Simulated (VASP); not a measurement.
Wanted: the native input for a VASP 6.6.1 run.

- Task: single point
- Functional: PBE
- Potentials or basis: VASP PAW PBE potentials, release 64 (Ru_pv, Al)
- Cutoff: 500 eV
- k mesh: 8 × 8 × 8
- Occupations: methfessel-paxton, width 0.0369 eV
- Spin: no spin polarisation
- Dipole correction: no
- Further INCAR settings: ALGO = Normal; EDIFF = 1e-06; NBANDS = 16

The structure of AlRu lies in POSCAR:

```
AlRu
1.0
    3.0085550000      0.0000000000      0.0000000000
    0.0000000000      3.0085550000      0.0000000000
    0.0000000000      0.0000000000      3.0085550000
Ru Al
1 1
Direct
    0.5000000000      0.5000000000      0.5000000000
    0.0000000000      0.0000000000      0.0000000000
```

These files were run (other wordings do the same):

INCAR

```
SYSTEM = AlRu
ALGO = Normal
EDIFF = 1E-6
ENCUT = 500
GGA = PE
GGA_COMPAT = .False.
ISIF = 2
ISMEAR = 1
LASPH = .True.
LCHARG = .True.
LELF = .True.
LREAL = .False.
LVHAR = .True.
LWAVE = .False.
NBANDS = 16
NELM = 120
PREC = Accurate
SIGMA = 0.0369
```

KPOINTS

```
k-points
0
Gamma
  8 8 8
  0 0 0
```

Potentials or basis: VASP PAW PBE potentials, release 64 (Ru_pv, Al).

Run with:

```bash
$ cat potpaw_PBE.64/Ru_pv/POTCAR potpaw_PBE.64/Al/POTCAR > POTCAR
$ mpirun -np 1 vasp_std > vasp.out
```

Results of the run:

```json
{"Pressure": "-0.6 GPa", "Band gap on the k mesh": "zero (an odd number of electrons rules out a gap without spin polarisation)"}
```

Wall time 8.7 s on 1 thread of Intel(R) Xeon(R) Processor (Emerald Rapids), on a shared host, peak memory 0.14 GiB.
